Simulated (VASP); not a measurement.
# Au3Cl2 (P-3m1) in VASP: notebook

Au3Cl2 is run at these levels: PBE; tasks: single point, relaxation of cell and atoms.

All numbers are computed with VASP 6.6.1; they aren't measurements. Logs are shortened: lines on timing, memory, paths and dates and some standing lists are left out, and cuts for length are marked.

### 1 The cell of the first run

It takes space group P-3m1 (No. 164, trigonal). The conventional cell has a = 3.782 Å, b = 3.782 Å, c = 9.889 Å, α = 90.00°, β = 90.00°, γ = 120.00°. Au (site symmetry -3m) has 6 Au at 2.71 Å within 3.6 Å. Au (site symmetry 3m) has 3 Cl at 2.63 Å and 3 Au at 2.71 Å within 3.5 Å. Cl (site symmetry 3m) has 3 Au at 2.63 Å within 3.5 Å.

### 2 Single point, PBE

Input file INCAR:

```
  ALGO = Normal
  EDIFF = 1E-7
  ENCUT = 520
  GGA = PE
  ISIF = 2
  ISMEAR = 0
  LASPH = True
  LCHARG = False
  LREAL = False
  LWAVE = False
  NBANDS = 32
  NELM = 100
  PREC = Accurate
  SIGMA = 0.1
```

Input file KPOINTS:

```
k-points
0
Gamma
  12 12 4
```

Input file POSCAR:

```
Au3Cl2
1.0
    3.7816120960      0.0000000000      0.0000000000
   -1.8908060480      3.2749721424      0.0000000000
    0.0000000000      0.0000000000      9.8888872044
Au Cl
3 2
Direct
    0.0000000000      0.0000000000      0.0000000000
    0.3333333333      0.6666666667      0.8371570720
    0.6666666667      0.3333333333      0.1628429280
    0.3333333333      0.6666666667      0.3113969457
    0.6666666667      0.3333333333      0.6886030543
```

Potentials or basis: VASP PAW PBE potentials, release 64 (Au, Cl).

On the command line:

```bash
$ cat potpaw_PBE.64/Au/POTCAR potpaw_PBE.64/Cl/POTCAR > POTCAR
$ mpirun -np 1 vasp_std > vasp.out
```

OUTCAR:

```text
EDIFF = 1E-7
   ENCUT = 520
   GGA = PE
   ISIF = 2
   ISMEAR = 0
   LASPH = True
   LREAL = False
   NELM = 100
   PREC = Accurate

 ion  position               nearest neighbor table
   1  0.000  0.000  0.000-   2 2.71   3 2.71   3 2.71   2 2.71   3 2.71   2 2.71
   2  0.333  0.667  0.837-   5 2.63   5 2.63   5 2.63   1 2.71   1 2.71   1 2.71
   3  0.667  0.333  0.163-   4 2.63   4 2.63   4 2.63   1 2.71   1 2.71   1 2.71
   4  0.333  0.667  0.311-   3 2.63   3 2.63   3 2.63
   5  0.667  0.333  0.689-   2 2.63   2 2.63   2 2.63

  LATTYP: Found a hexagonal cell.
 ALAT       =     3.7816120960
 C/A-ratio  =     2.6149924829

  Lattice vectors:

 A1 = (   3.7816120960,   0.0000000000,   0.0000000000)
 A2 = (  -1.8908060480,   3.2749721424,   0.0000000000)
 A3 = (   0.0000000000,   0.0000000000,   9.8888872044)

Analysis of symmetry for initial positions (statically):
=====================================================================
 Subroutine PRICEL returns:
 Original cell was already a primitive cell.

 Routine SETGRP: Setting up the symmetry group for a
 hexagonal supercell.

 Subroutine GETGRP returns: Found 12 space group operations
 (whereof 12 operations were pure point group operations)
 out of a pool of 24 trial point group operations.

The static configuration has the point symmetry D_3d.

Analysis of symmetry for dynamics (positions and initial velocities):
=====================================================================
 Subroutine PRICEL returns:
 Original cell was already a primitive cell.

 Routine SETGRP: Setting up the symmetry group for a
 hexagonal supercell.

 Subroutine GETGRP returns: Found 12 space group operations
 (whereof 12 operations were pure point group operations)
 out of a pool of 24 trial point group operations.

The dynamic configuration has the point symmetry D_3d.

 Subroutine INISYM returns: Found 12 space group operations
 (whereof 12 operations are pure point group operations),
 and found     1 'primitive' translations

----------------------------------------------------------------------------------------

                                     Primitive cell

  volume of cell :     122.4706

  direct lattice vectors                    reciprocal lattice vectors
     3.781612096  0.000000000  0.000000000     0.264437487  0.152673054  0.000000000
    -1.890806048  3.274972142  0.000000000     0.000000000  0.305346109  0.000000000
     0.000000000  0.000000000  9.888887204     0.000000000  0.000000000  0.101123613

  length of vectors
     3.781612096  3.781612096  9.888887204     0.305346109  0.305346109  0.101123613

  position of ions in fractional coordinates (direct lattice)
     0.000000000  0.000000000  0.000000000
     0.333333333  0.666666667  0.837157072
     0.666666667  0.333333333  0.162842928
     0.333333333  0.666666667  0.311396946
     0.666666667  0.333333333  0.688603054

  ion indices of the primitive-cell ions
   primitive index   ion index
                 1           1
                 2           2
                 3           3
                 4           4
                 5           5

----------------------------------------------------------------------------------------

 KPOINTS: k-points

Automatic generation of k-mesh.
 Grid dimensions read from file:
 generate k-points for:   12   12    4

 Generating k-lattice:

  Cartesian coordinates                     Fractional coordinates (reciprocal lattice)
     0.022036457  0.012722755  0.000000000     0.083333333  0.000000000  0.000000000
     0.000000000  0.025445509  0.000000000     0.000000000  0.083333333  0.000000000
     0.000000000  0.000000000  0.025280903     0.000000000  0.000000000  0.250000000

  Length of vectors
     0.025445509  0.025445509  0.025280903

  Shift w.r.t. Gamma in fractional coordinates (k-lattice)
     0.000000000  0.000000000  0.000000000

 Subroutine IBZKPT returns following result:
 ===========================================

 Found     69 irreducible k-points:

 Following reciprocal coordinates:
            Coordinates               Weight
  0.000000  0.000000  0.000000      1.000000
  0.083333 -0.000000  0.000000      6.000000
  0.166667  0.000000  0.000000      6.000000
  0.250000  0.000000  0.000000      6.000000
  0.333333  0.000000  0.000000      6.000000
  0.416667  0.000000  0.000000      6.000000
[... 16 lines left out ...]
  0.166667  0.000000  0.250000      6.000000
  0.000000  0.166667  0.250000      6.000000
 [... further k-points ...]
   k-points           NKPTS =     69   k-points in BZ     NKDIM =     69   number of bands    NBANDS=     32
   number of dos      NEDOS =    301   number of ions     NIONS =      5
   total plane-waves  NPLWV =  62720
   dimension x,y,z NGX =    28 NGY =   28 NGZ =   80
   dimension x,y,z NGXF=    56 NGYF=   56 NGZF=  160
   ions per type =               3   2
   NGX,Y,Z   is equivalent  to a cutoff of  12.31, 12.31, 13.45 a.u.
   NGXF,Y,Z  is equivalent  to a cutoff of  24.62, 24.62, 26.90 a.u.
 SYSTEM =  unknown system
   PREC   = accura    normal or accurate (medium, high low for compatibility)
   ISTART =      0    job   : 0-new  1-cont  2-samecut
   ICHARG =      2    charge: 1-file 2-atom 10-const
   ISPIN  =      1    spin polarized calculation?
   LNONCOLLINEAR =      F non collinear calculations
   LSORBIT =      F    spin-orbit coupling
   LASPH  =      T    aspherical Exc in radial PAW
   ENCUT  =  520.0 eV  38.22 Ry    6.18 a.u.   7.03  7.03 18.39*2*pi/ulx,y,z
   NELM   =    100;   NELMIN=  2; NELMDL= -5     # of ELM steps
   EDIFF  = 0.1E-06   stopping-criterion for ELM
   LREAL  =      F    real-space projection
   EDIFFG = 0.1E-05   stopping-criterion for IOM
   NSW    =      0    number of steps for IOM
   IBRION =     -1    ionic relax: 0-MD 1-quasi-New 2-CG
   NFREE  =      0    steps in history (QN), initial steepest desc. (CG)
   ISIF   =      2    stress and relaxation
   ISYM   =      2    0-nonsym 1-usesym 2-fastsym
   POTIM  = 0.5000    time-step for ionic-motion
   TEBEG  =    0.0;   TEEND  =   0.0 temperature during run
   PSTRESS=    0.0 pullay stress
   NELECT =      47.0000    total number of electrons
   NUPDOWN=      -1.0000    fix difference up-down
   EMIN   =  10.00;   EMAX   =-10.00  energy-range for DOS
   EFERMI =   0.00;   METHOD = LEGACY
   ISMEAR =     0;   SIGMA  =   0.10  broadening in eV -4-tet -1-fermi 0-gaus
   EFERMI_NEDOS =   21; number of points for ismear=-14 and -15
   IALGO  =     38    algorithm
   IMIX   =      4    mixing-type and parameters
     AMIX     =   0.40;   BMIX     =  1.00
     AMIX_MAG =   1.60;   BMIX_MAG =  1.00
  volume/ion in A,a.u.               =      24.49       165.29
  Fermi-wavevector in a.u.,A,eV,Ry     =   1.189680  2.248169 19.256845  1.415338
  Thomas-Fermi vector in A             =   2.325782
   LORBIT       =      0    0 simple, 1 ext, 2 COOP (PROOUT), +10 PAW based schemes
   GGA     = PE    functional components
   LHFCALC =     F    Hartree Fock is set to
   AEXX    =    0.0000 exact exchange contribution
   IVDW    =     0    specifies the selected vdW correction
   LEPSILON=     F    determine dielectric tensor
   LRPA    =     F    only Hartree local field effects (RPA)
 non-spin polarized calculation
 Gauss-broadening in eV      SIGMA  =   0.10
  energy-cutoff  :      520.00
  volume of cell :      122.47
 maximum number of plane-waves:      3321
   NGX = 15   NGY = 15   NGZ = 37

 number of electron      46.9999999 magnetization

 Free energy of the ion-electron system (eV)
  ---------------------------------------------------
  ext. energy  EPLUGINS =         0.00000000
  ---------------------------------------------------
  free energy    TOTEN  =       -13.51229563 eV

  energy without entropy =      -13.49503486  energy(sigma->0) =      -13.50366525

 E-fermi :   3.1197     XC(G=0):  -9.4317

 val. band max:        3.1128265727   @ k =  -0.0833   0.4167   0.2500
 cond. band min:       3.1306503621   @ k =   0.3333   0.0833   0.2500
 fundamental gap:      0.0178237895
 Fermi energy:         3.1197478908

 k-point     1 :       0.0000    0.0000    0.0000
  band No.  band energies     occupation
      1     -11.8245      2.00000
      2     -11.7736      2.00000
      3      -3.6007      2.00000
      4      -2.2983      2.00000
      5      -2.2983      2.00000
      6      -1.9162      2.00000
[... 24 lines left out ...]
     31      13.1288      0.00000
     32      13.1288      0.00000

 k-point     2 :       0.0833   -0.0000    0.0000
  band No.  band energies     occupation
      1     -11.8032      2.00000
      2     -11.7546      2.00000
      3      -3.5279      2.00000
      4      -2.2780      2.00000
      5      -2.2763      2.00000
      6      -1.8727      2.00000
[... 24 lines left out ...]
     31      12.5427      0.00000
     32      13.1768      0.00000

 k-point     3 :       0.1667    0.0000    0.0000
  band No.  band energies     occupation
      1     -11.7444      2.00000
      2     -11.7021      2.00000
      3      -3.3238      2.00000
      4      -2.2220      2.00000
      5      -2.2005      2.00000
      6      -1.8562      2.00000
[... 24 lines left out ...]
     31      11.9722      0.00000
     32      13.3568      0.00000

 k-point     4 :       0.2500    0.0000    0.0000
  band No.  band energies     occupation
      1     -11.6627      2.00000
      2     -11.6290      2.00000
      3      -3.0342      2.00000
      4      -2.1433      2.00000
      5      -2.0783      2.00000
      6      -1.9631      2.00000
[... 24 lines left out ...]
     31      12.0291      0.00000
     32      12.9919      0.00000

 k-point     5 :       0.3333    0.0000    0.0000
  band No.  band energies     occupation
      1     -11.5789      2.00000
      2     -11.5545      2.00000
      3      -2.7309      2.00000
      4      -2.1328      2.00000
      5      -2.0605      2.00000
      6      -1.9602      2.00000
[... 584 lines left out ...]
     31      12.5145      0.00000
     32      13.2195      0.00000

 k-point    22 :       0.0000    0.0833    0.2500
  band No.  band energies     occupation
      1     -11.7984      2.00000
      2     -11.7596      2.00000
      3      -3.5126      2.00000
      4      -2.2820      2.00000
      5      -2.2775      2.00000
      6      -1.8839      2.00000
[... 24 lines left out ...]
     31      12.5286      0.00000
     32      13.1160      0.00000

 k-point    23 :       0.1667    0.0000    0.2500
  band No.  band energies     occupation
      1     -11.7411      2.00000
      2     -11.7055      2.00000
      3      -3.3158      2.00000
      4      -2.2245      2.00000
      5      -2.2218      2.00000
      6      -1.8718      2.00000
[... 24 lines left out ...]
     31      12.0457      0.00000
     32      13.4133      0.00000

 k-point    24 :       0.0000    0.1667    0.2500
  band No.  band energies     occupation
      1     -11.7407      2.00000
      2     -11.7059      2.00000
      3      -3.3137      2.00000
      4      -2.2212      2.00000
      5      -2.2112      2.00000
      6      -1.8717      2.00000
[... 24 lines left out ...]
     31      11.6642      0.00000
     32      13.3564      0.00000

 [... further k-points ...]

------------------------ aborting loop because EDIFF is reached ----------------------------------------

  FORCE on cell =-STRESS in cart. coord.  units (eV):
  Direction    XX          YY          ZZ          XY          YZ          ZX
  --------------------------------------------------------------------------------------
  -------------------------------------------------------------------------------------
  Total       -0.1362237     -0.1362237     -0.1328881      0.0000000      0.0000000      0.0000000
  in kB       -1.7820967     -1.7820967     -1.7384595      0.0000000      0.0000000      0.0000000
  external PRESSURE =      -1.7675510 kB  Pullay stress =       0.0000000 kB

 VOLUME and BASIS-vectors are now :
 -----------------------------------------------------------------------------
  energy-cutoff  :      520.00
  volume of cell :      122.47
      direct lattice vectors                 reciprocal lattice vectors
     3.781612096  0.000000000  0.000000000     0.264437487  0.152673054  0.000000000
    -1.890806048  3.274972142  0.000000000     0.000000000  0.305346109  0.000000000
     0.000000000  0.000000000  9.888887204     0.000000000  0.000000000  0.101123613

 POSITION                                       TOTAL-FORCE (eV/Angst)
 -----------------------------------------------------------------------------------
      0.00000      0.00000      0.00000         0.000000      0.000000      0.000000
     -0.00000      2.18331      8.27855         0.000000      0.000000     -0.006966
      1.89081      1.09166      1.61034         0.000000     -0.000000      0.006966
     -0.00000      2.18331      3.07937        -0.000000      0.000000     -0.016548
      1.89081      1.09166      6.80952        -0.000000      0.000000      0.016548
 -----------------------------------------------------------------------------------
    total drift:                                0.000000     -0.000000      0.000000

  FREE ENERGIE OF THE ION-ELECTRON SYSTEM (eV)
  ---------------------------------------------------
  free  energy   TOTEN  =       -13.5122956294 eV

  energy  without entropy=      -13.4950348636  energy(sigma->0) =      -13.50366525
```

Wall time 7.2 min (1 thread of Oxide Virtual Turin-like, shared host); peak memory 0.34 GiB.

Results:

| Item | Value |
| --- | --- |
| Free energy | -13.5123 eV |
| Pressure | -0.2 GPa |
| Largest force | 0.017 eV/Å |
| Band gap on the k mesh | zero (an odd number of electrons rules out a gap without spin polarisation) |

Forces on the atoms (eV/Å):
```
Au   0.000  0.000  0.000
Au   0.000  0.000 -0.007
Au   0.000  0.000  0.007
Cl   0.000  0.000 -0.017
Cl   0.000  0.000  0.017
```

Levels at points of the mesh, in eV from the Fermi level:
```tsv
k point	band 21	band 22	band 23	band 24	band 25	band 26	band 27	band 28
(0.00, 0.00, 0.00)	-0.85	-0.85	-0.05	-0.05	0.41	4.08	6.50	8.09
(0.50, 0.00, 0.00)	-1.82	-1.42	-0.33	-0.11	1.40	3.89	3.99	6.32
(0.00, 0.00, 0.50)	-0.87	-0.87	-0.04	-0.04	0.05	4.49	6.13	8.23
(0.50, 0.00, 0.50)	-1.81	-1.38	-0.40	-0.14	1.30	4.09	4.12	6.15
```

Caveat: spin-orbit coupling is left out, which moves the levels of the heavy elements; this functional lacks dispersion, which binds layers or chains, so the pressure and a relaxed spacing across them are unreliable.

### 3 Relaxation of cell and atoms, PBE

This run uses another cell than the first one, of 20.93 Å³/atom.

Input file INCAR:

```
PREC = Accurate
ENCUT = 600
EDIFF = 1E-6
ISMEAR = 0
SIGMA = 0.1
LREAL = False
LASPH = True
NELM = 60
ALGO = Normal
ISIF = 3
LWAVE = False
LCHARG = False
GGA = PE
IBRION = 2
NSW = 90
EDIFFG = -0.04
```

Input file KPOINTS:

```
regular mesh
0
Gamma
  6 6 4
```

Input file POSCAR:

```
Au3Cl2
1.0
    4.2668175177      0.0000000000      0.0000000000
   -2.1334087589      3.6951723636      0.0000000000
    0.0000000000      0.0000000000      6.6384749704
Au Cl
3 2
Direct
    0.0000000000      0.0000000000      0.0000000000
    0.3333333333      0.6666666667      0.6450000000
    0.6666666667      0.3333333333      0.3550000000
    0.3333333333      0.6666666667      0.2450000000
    0.6666666667      0.3333333333      0.7550000000
```

Potentials or basis: VASP PAW PBE potentials, release 64 (Au, Cl).

On the command line:

```bash
$ cat potpaw_PBE.64/Au/POTCAR potpaw_PBE.64/Cl/POTCAR > POTCAR
$ mpirun -np 1 vasp_std > vasp.out
```

Wall time 49 min (1 thread of Oxide Virtual Turin-like, shared host); peak memory 0.28 GiB.

It converged, with:

| Item | Value |
| --- | --- |
| Free energy | -12.3530 eV |
| Relaxed volume | 20.56 Å³/atom |
| Relaxed cell | a = 3.485 Å, b = 3.485 Å, c = 9.777 Å, α = 90.00°, β = 90.00°, γ = 120.00° |
| Space group after relaxing (to 0.1 Å) | P-3m1 (No. 164) |
| Pressure after relaxing | 0.0 GPa |
| Largest force after relaxing | 0.036 eV/Å |
| Band gap on the k mesh | zero (an odd number of electrons rules out a gap without spin polarisation) |

Forces in eV/Å, atoms in the order of the input:
```
Au   0.000  0.000  0.000
Au   0.000  0.000  0.023
Au   0.000  0.000 -0.023
Cl   0.000  0.000  0.036
Cl   0.000  0.000 -0.036
```

Stress tensor (GPa, compression positive):
```
-0.10  0.00  0.00
 0.00 -0.10  0.00
 0.00  0.00  0.07
```

Final structure:
```xyz
5
Lattice="3.4848 0.0000 0.0000 -1.7424 3.0179 0.0000 0.0000 0.0000 9.7772" Properties=species:S:1:pos:R:3 pbc="T T T"
Au   -1.7424    3.0179    0.0000
Au    0.0000    2.0119    5.8291
Au    1.7424    1.0060    3.9481
Cl    0.0000    2.0119    1.8895
Cl    1.7424    1.0060    7.8877
```

Levels at points of the mesh, in eV from the Fermi level:
| k point | band 22 | band 23 | band 24 | band 25 | band 26 | band 27 |
| --- | --- | --- | --- | --- | --- | --- |
| (0.00, 0.00, 0.00) | -1.56 | -0.74 | -0.74 | 1.17 | 1.84 | 6.48 |
| (0.50, 0.00, 0.00) | -1.10 | -0.53 | 0.58 | 0.85 | 2.13 | 3.59 |
| (0.00, 0.00, 0.50) | -1.56 | -0.83 | -0.83 | -0.28 | 3.68 | 4.83 |
| (0.50, 0.00, 0.50) | -0.91 | -0.69 | 0.62 | 0.74 | 2.13 | 3.64 |

Caveat: a cell axis changed by over 15 % at a fixed basis, so the end point is rough; spin-orbit coupling is left out, which moves the levels of the heavy elements.

[end of part 1 of 2]

The gap in the log of VASP goes by the Fermi energy; the results here count the filled bands.